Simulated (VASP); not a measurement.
# Os (Im-3m) in VASP: single point with PBEsol

Aim: the single point of Os with PBEsol.

Program: VASP 6.6.1. These are calculated values, not measurements. Logs are shortened: lines on timing, memory, paths and dates and some standing lists are left out, and cuts for length are marked.

### 1 The cell of the first run

Symmetry: Im-3m, No. 229, cubic system. Conventional cell: a = 2.696 Å, b = 2.696 Å, c = 2.696 Å, α = 90.00°, β = 90.00°, γ = 90.00°. Os (site symmetry m-3m) has 14 Os at 2.33 to 2.70 Å within 3.1 Å.

This isn't the form of Os at room conditions, which is hcp.

### 2 Single point, PBEsol

Input file INCAR:

```
PREC = Accurate
ENCUT = 600
EDIFF = 1E-6
ISMEAR = -1
SIGMA = 0.1
LREAL = False
LASPH = True
NELM = 120
ALGO = Normal
ISIF = 2
LWAVE = False
LCHARG = True
GGA = PS
LELF = True
LVHAR = True
NBANDS = 10
GGA_COMPAT = False
```

Input file KPOINTS:

```
Automatic mesh
0
Gamma
  20 20 20
```

Input file POSCAR:

```
Os
1.0
   -1.3480100872      1.3480100872      1.3480100872
    1.3480100872     -1.3480100872      1.3480100872
    1.3480100872      1.3480100872     -1.3480100872
Os
1
Direct
    0.0000000000      0.0000000000      0.0000000000
```

Potentials or basis: VASP PAW PBE potentials, release 64 (Os).

Started as:

```sh
cat potpaw_PBE.64/Os/POTCAR > POTCAR
mpirun -np 1 vasp_std > vasp.out
```

OUTCAR:

```text
PREC = Accurate
   ENCUT = 600
   EDIFF = 1E-6
   ISMEAR = -1
   LREAL = False
   LASPH = True
   NELM = 120
   ISIF = 2
   GGA = PS

 ion  position               nearest neighbor table
   1  0.000  0.000  0.000-

  LATTYP: Found a body centered cubic cell.
 ALAT       =     2.6960201744

  Lattice vectors:

 A1 = (  -1.3480100872,   1.3480100872,   1.3480100872)
 A2 = (   1.3480100872,  -1.3480100872,   1.3480100872)
 A3 = (   1.3480100872,   1.3480100872,  -1.3480100872)

Analysis of symmetry for initial positions (statically):
=====================================================================
 Subroutine PRICEL returns:
 Original cell was already a primitive cell.

 Routine SETGRP: Setting up the symmetry group for a
 body centered cubic supercell.

 Subroutine GETGRP returns: Found 48 space group operations
 (whereof 48 operations were pure point group operations)
 out of a pool of 48 trial point group operations.

The static configuration has the point symmetry O_h .

Analysis of symmetry for dynamics (positions and initial velocities):
=====================================================================
 Subroutine PRICEL returns:
 Original cell was already a primitive cell.

 Routine SETGRP: Setting up the symmetry group for a
 body centered cubic supercell.

 Subroutine GETGRP returns: Found 48 space group operations
 (whereof 48 operations were pure point group operations)
 out of a pool of 48 trial point group operations.

The dynamic configuration has the point symmetry O_h .

 Subroutine INISYM returns: Found 48 space group operations
 (whereof 48 operations are pure point group operations),
 and found     1 'primitive' translations

----------------------------------------------------------------------------------------

                                     Primitive cell

  volume of cell :       9.7980

  direct lattice vectors                    reciprocal lattice vectors
    -1.348010087  1.348010087  1.348010087     0.000000000  0.370917106  0.370917106
     1.348010087 -1.348010087  1.348010087     0.370917106  0.000000000  0.370917106
     1.348010087  1.348010087 -1.348010087     0.370917106  0.370917106  0.000000000

  length of vectors
     2.334821960  2.334821960  2.334821960     0.524556001  0.524556001  0.524556001

  position of ions in fractional coordinates (direct lattice)
     0.000000000  0.000000000  0.000000000

  ion indices of the primitive-cell ions
   primitive index   ion index
                 1           1

----------------------------------------------------------------------------------------

 KPOINTS: Automatic mesh

Automatic generation of k-mesh.
 Grid dimensions read from file:
 generate k-points for:   20   20   20

 Generating k-lattice:

  Cartesian coordinates                     Fractional coordinates (reciprocal lattice)
     0.000000000  0.018545855  0.018545855     0.050000000  0.000000000  0.000000000
     0.018545855  0.000000000  0.018545855     0.000000000  0.050000000  0.000000000
     0.018545855  0.018545855  0.000000000     0.000000000  0.000000000  0.050000000

  Length of vectors
     0.026227800  0.026227800  0.026227800

  Shift w.r.t. Gamma in fractional coordinates (k-lattice)
     0.000000000  0.000000000  0.000000000

 Subroutine IBZKPT returns following result:
 ===========================================

 Found    256 irreducible k-points:

 Following reciprocal coordinates:
            Coordinates               Weight
  0.000000  0.000000  0.000000      1.000000
  0.050000  0.000000  0.000000     12.000000
  0.100000  0.000000  0.000000     12.000000
  0.150000  0.000000  0.000000     12.000000
  0.200000  0.000000  0.000000     12.000000
  0.250000  0.000000  0.000000     12.000000
[... 16 lines left out ...]
  0.200000  0.100000 -0.000000     48.000000
  0.250000  0.100000  0.000000     48.000000
 [... further k-points ...]
   k-points           NKPTS =    256   k-points in BZ     NKDIM =    256   number of bands    NBANDS=     10
   number of dos      NEDOS =    301   number of ions     NIONS =      1
   total plane-waves  NPLWV =   8000
   dimension x,y,z NGX =    20 NGY =   20 NGZ =   20
   dimension x,y,z NGXF=    40 NGYF=   40 NGZF=   40
   ions per type =               1
   NGX,Y,Z   is equivalent  to a cutoff of  14.24, 14.24, 14.24 a.u.
   NGXF,Y,Z  is equivalent  to a cutoff of  28.48, 28.48, 28.48 a.u.
 SYSTEM =  unknown system
   PREC   = accura    normal or accurate (medium, high low for compatibility)
   ISTART =      0    job   : 0-new  1-cont  2-samecut
   ICHARG =      2    charge: 1-file 2-atom 10-const
   ISPIN  =      1    spin polarized calculation?
   LNONCOLLINEAR =      F non collinear calculations
   LSORBIT =      F    spin-orbit coupling
   LASPH  =      T    aspherical Exc in radial PAW
   ENCUT  =  600.0 eV  44.10 Ry    6.64 a.u.   4.66  4.66  4.66*2*pi/ulx,y,z
   NELM   =    120;   NELMIN=  2; NELMDL= -5     # of ELM steps
   EDIFF  = 0.1E-05   stopping-criterion for ELM
   LREAL  =      F    real-space projection
   EDIFFG = 0.1E-04   stopping-criterion for IOM
   NSW    =      0    number of steps for IOM
   IBRION =     -1    ionic relax: 0-MD 1-quasi-New 2-CG
   NFREE  =      0    steps in history (QN), initial steepest desc. (CG)
   ISIF   =      2    stress and relaxation
   ISYM   =      2    0-nonsym 1-usesym 2-fastsym
   POTIM  = 0.5000    time-step for ionic-motion
   TEBEG  =    0.0;   TEEND  =   0.0 temperature during run
   PSTRESS=    0.0 pullay stress
   NELECT =       8.0000    total number of electrons
   NUPDOWN=      -1.0000    fix difference up-down
   EMIN   =  10.00;   EMAX   =-10.00  energy-range for DOS
   EFERMI =   0.00;   METHOD = LEGACY
   ISMEAR =    -1;   SIGMA  =   0.10  broadening in eV -4-tet -1-fermi 0-gaus
   EFERMI_NEDOS =   21; number of points for ismear=-14 and -15
   IALGO  =     38    algorithm
   IMIX   =      4    mixing-type and parameters
     AMIX     =   0.40;   BMIX     =  1.00
     AMIX_MAG =   1.60;   BMIX_MAG =  1.00
  volume/ion in A,a.u.               =       9.80        66.12
  Fermi-wavevector in a.u.,A,eV,Ry     =   1.530118  2.891504 31.854805  2.341262
  Thomas-Fermi vector in A             =   2.637645
   LORBIT       =      0    0 simple, 1 ext, 2 COOP (PROOUT), +10 PAW based schemes
   GGA     = PS    functional components
   LHFCALC =     F    Hartree Fock is set to
   AEXX    =    0.0000 exact exchange contribution
   IVDW    =     0    specifies the selected vdW correction
   LEPSILON=     F    determine dielectric tensor
   LRPA    =     F    only Hartree local field effects (RPA)
 non-spin polarized calculation
  energy-cutoff  :      600.00
  volume of cell :        9.80
 maximum number of plane-waves:       342
   NGX =  9   NGY =  9   NGZ =  9

 number of electron       8.0000001 magnetization

 Free energy of the ion-electron system (eV)
  ---------------------------------------------------
  ext. energy  EPLUGINS =         0.00000000
  ---------------------------------------------------
  free energy    TOTEN  =        -7.61606469 eV

  energy without entropy =       -7.58633778  energy(sigma->0) =       -7.60120124

 E-fermi :  16.0527     XC(G=0): -16.2417

 val. band max:       16.0446584187   @ k =  -0.4500   0.4500   0.3500
 cond. band min:      16.0647137556   @ k =  -0.1000   0.1000   0.0500
 fundamental gap:      0.0200553370
 Fermi energy:        16.0527287889

 k-point     1 :       0.0000    0.0000    0.0000
  band No.  band energies     occupation
      1       1.3383      2.00000
      2      10.3328      2.00000
      3      10.3328      2.00000
      4      10.3328      2.00000
      5      15.6656      1.95917
      6      15.6656      1.95917
      7      32.1556      0.00000
      8      32.1556      0.00000
      9      32.1556      0.00000
     10      51.2169      0.00000

 k-point     2 :       0.0500    0.0000    0.0000
  band No.  band energies     occupation
      1       1.5342      2.00000
      2      10.2141      2.00000
      3      10.3180      2.00000
      4      10.5273      2.00000
      5      15.4605      1.99466
      6      15.6668      1.95871
      7      32.3310      0.00000
      8      32.4700      0.00000
      9      32.6861      0.00000
     10      49.5325      0.00000

 k-point     3 :       0.1000    0.0000    0.0000
  band No.  band energies     occupation
      1       2.0918      2.00000
      2       9.8826      2.00000
      3      10.2526      2.00000
      4      11.1047      2.00000
      5      15.0034      1.99994
      6      15.6789      1.95352
      7      32.8077      0.00000
      8      33.3882      0.00000
      9      34.1120      0.00000
     10      46.8274      0.00000

 k-point     4 :       0.1500    0.0000    0.0000
  band No.  band energies     occupation
      1       2.9096      2.00000
      2       9.3996      2.00000
      3      10.1154      2.00000
      4      12.0460      2.00000
      5      14.6206      2.00000
      6      15.7236      1.92824
      7      33.4056      0.00000
      8      34.8472      0.00000
      9      35.9996      0.00000
     10      44.4399      0.00000
[... 222 lines left out ...]
 k-point    22 :       0.1500    0.1000    0.0000
  band No.  band energies     occupation
      1       4.2558      2.00000
      2       8.9161      2.00000
      3       9.3594      2.00000
      4      14.0362      2.00000
      5      14.2364      2.00000
      6      16.2807      0.18556
      7      34.4262      0.00000
      8      36.2191      0.00000
      9      38.0957      0.00000
     10      42.5947      0.00000

 k-point    23 :       0.2000    0.1000   -0.0000
  band No.  band energies     occupation
      1       4.8888      2.00000
      2       8.3653      2.00000
      3       9.5391      2.00000
      4      14.2041      2.00000
      5      15.8863      1.68153
      6      16.5671      0.01160
      7      33.9420      0.00000
      8      36.6993      0.00000
      9      38.9584      0.00000
     10      43.9442      0.00000

 k-point    24 :       0.2500    0.1000    0.0000
  band No.  band energies     occupation
      1       5.0097      2.00000
      2       7.8693      2.00000
      3      10.3488      2.00000
      4      14.6210      2.00000
      5      16.8120      0.00101
      6      17.7836      0.00000
      7      32.6292      0.00000
      8      36.3078      0.00000
      9      40.3004      0.00000
     10      44.4680      0.00000

 [... further k-points ...]

------------------------ aborting loop because EDIFF is reached ----------------------------------------

  FORCE on cell =-STRESS in cart. coord.  units (eV):
  Direction    XX          YY          ZZ          XY          YZ          ZX
  --------------------------------------------------------------------------------------
  -------------------------------------------------------------------------------------
  Total       22.7085144     22.7085144     22.7085144      0.0000000      0.0000000      0.0000000
  in kB     3713.2987204   3713.2987204   3713.2987204      0.0000000      0.0000000      0.0000000
  external PRESSURE =    3713.2987204 kB  Pullay stress =       0.0000000 kB

 VOLUME and BASIS-vectors are now :
 -----------------------------------------------------------------------------
  energy-cutoff  :      600.00
  volume of cell :        9.80
      direct lattice vectors                 reciprocal lattice vectors
    -1.348010087  1.348010087  1.348010087     0.000000000  0.370917106  0.370917106
     1.348010087 -1.348010087  1.348010087     0.370917106  0.000000000  0.370917106
     1.348010087  1.348010087 -1.348010087     0.370917106  0.370917106  0.000000000

 POSITION                                       TOTAL-FORCE (eV/Angst)
 -----------------------------------------------------------------------------------
      0.00000      0.00000      0.00000        -0.000000     -0.000000     -0.000000
 -----------------------------------------------------------------------------------
    total drift:                                0.000000      0.000000      0.000000

  FREE ENERGIE OF THE ION-ELECTRON SYSTEM (eV)
  ---------------------------------------------------
  free  energy   TOTEN  =        -7.6160646913 eV

  energy  without entropy=       -7.5863377801  energy(sigma->0) =       -7.60120124
```

Wall time 21 s (1 thread of Intel Xeon 8481C, shared host); peak memory 0.16 GiB.

What came out:

| Property | Result |
| --- | --- |
| Free energy | -7.6161 eV |
| Pressure | 371.3 GPa |
| Band gap on the k mesh | zero (bands 4 and 5 overlap by 8.73 eV) |

Levels at points of the mesh, in eV from the Fermi level:
```tsv
k point	band 1	band 2	band 3	band 4	band 5	band 6	band 7	band 8
(0.00, 0.00, 0.00)	-14.71	-5.72	-5.72	-5.72	-0.39	-0.39	16.10	16.10
(0.50, 0.00, 0.00)	-12.46	-9.36	-0.19	0.52	1.18	6.26	12.43	15.86
(0.50, 0.50, 0.50)	-12.84	-12.84	4.54	4.54	4.54	10.69	10.69	10.69
```

Caveat: the cell stands under pressure; the PAW data sets were made with another functional, which shifts forces and pressure a little; spin-orbit coupling is left out, which moves the levels of the heavy elements.

The gap in the log of VASP goes by the Fermi energy; the results here count the filled bands.